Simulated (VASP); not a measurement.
Wanted: the native input for a VASP 6.6.1 run.

```yaml
Task: single point
Functional: LDA
Potentials_or_basis: VASP PAW LDA potentials, release 64 (Sn_d, O, F)
Cutoff: 520 eV
k_mesh: 1 × 1 × 1, shifted
Occupations: fermi-dirac, width 0.01 eV
Spin: collinear spin
Starting_moments: "[0.0, 0.0, 0.0, 0.0, 0.0, 0.0, 0.0, 0.0, 0.0, 0.37, 0.03, 0.0, 0.3, 0.0, 0.04, 0.0, 0.01, 0.0, 0.0, 0.01, 0.0, 0.05, 0.0, 0.0, 0.26] μB"
Fixed_moment: 1 μB
Dipole_correction: no
Further_INCAR_settings: LREAL = Auto; ALGO = Normal; EDIFF = 1e-06; NBANDS = 130
```

The structure of Sn8O16F (a cell with a defect) lies in POSCAR:

```
Sn8O16F
1.0
    4.8274600300      4.8274600300      0.0000000000
   -4.8274600300      4.8274600300      0.0000000000
    0.0000000000      0.0000000000      6.4759066800
Sn O F
8 16 1
Direct
   -0.0032844300      0.5032240200      0.2428571600
    0.4927294800     -0.0013886300      0.2430660700
   -0.0128225900     -0.0032348200     -0.0055144600
    0.5005996800      0.5003465600      0.0005152700
    0.0042512700      0.5055799900      0.7440886200
    0.4890972500     -0.0007326400      0.7410044200
   -0.0113866300      0.0066997200      0.4945369100
    0.5041862100      0.5058578300      0.5036417900
   -0.0129686300      0.8105685100      0.2485160600
    0.5714301600      0.3168419400      0.2660426500
   -0.0316245400      0.1954707700      0.2434192500
    0.4985868800      0.6933508800      0.2500891300
    0.2912264400     -0.0654286700     -0.0217258700
    0.8073803700      0.5099616200     -0.0094868800
    0.1915580500      0.5358473400     -0.0067015800
    0.6793514100      0.0020803600     -0.0075426900
   -0.0163686500      0.8113152000      0.7381873400
    0.4951976000      0.3065059400      0.7504320500
    0.0001179600      0.1970011300      0.7498390800
    0.5035598900      0.6925580000      0.7473453900
    0.2974196300      0.0055427700      0.4898708500
    0.8120704200      0.5075612700      0.4992710000
    0.1967792900      0.4944591700      0.4897863000
    0.6825282700     -0.0064859200      0.4965776700
    0.3114354300      0.2238898100      0.1174364000
```

These files were run (other wordings do the same):

INCAR

```
SYSTEM = Sn8O16F
PREC     = Accurate       ! precision mode
ENCUT    = 520            ! plane-wave cutoff, eV
EDIFF    = 1E-6           ! SCF threshold, eV
ISMEAR   = -1             ! smearing method
SIGMA    = 0.01           ! smearing width, eV
LREAL    = Auto         
LASPH    = .TRUE.         ! aspherical terms in the spheres
NELM     = 150            ! most SCF steps
ALGO     = Normal         ! electronic algorithm
ISIF     = 2              ! what is computed and relaxed
LWAVE    = .FALSE.        ! write WAVECAR
LCHARG   = .FALSE.        ! write CHGCAR
ISPIN    = 2              ! spin polarisation
MAGMOM   = 0 0 0 0 0 0 0 0 0 0.37 0.03 0 0.3 0 0.04 0 0.01 0 0 0.01 0 0.05 0 0 0.26 ! initial moments
LORBIT   = 11             ! projections on sites
NUPDOWN  = 1.0            ! fixed moment
GGA      = CA             ! functional
NBANDS   = 130            ! bands
```

KPOINTS

```
Automatic mesh
0
Gamma
  1 1 1
  0.25 0.25 0.25
```

Potentials or basis: VASP PAW LDA potentials, release 64 (Sn_d, O, F).

Launch:

```console
$ cat potpaw_LDA.64/Sn_d/POTCAR potpaw_LDA.64/O/POTCAR potpaw_LDA.64/F/POTCAR > POTCAR
$ mpirun -np 1 vasp_std > vasp.out
```

It gave:

```yaml
Pressure: -7.5 GPa
Largest_force: 0.221 eV/Å
Net_moment: 1.00 μB per cell
Site_moments: Sn -0.00, -0.01, +0.00 (each value once); O -0.00, +0.31, +0.02, +0.00, +0.25, +0.03, +0.01, +0.04 (each value once); F +0.22 μB
Valence_electrons_inside_the_program's_atomic_spheres: Sn 12.25, 12.22, 12.21, 12.30, 12.29, 12.33 (each value once); O 5.01, 4.93, 4.99, 4.94, 5.00, 5.02 (each value once); F 6.03
```

Caveat: the k points lie up to 0.49 Å⁻¹ apart; the total moment is fixed, so each spin has its own Fermi level and the state may be an excited one.

Run time: 5.4 min on 1 thread of Intel(R) Xeon(R) Platinum 8559C (Emerald Rapids), with other jobs on the host, peak memory 0.43 GiB.
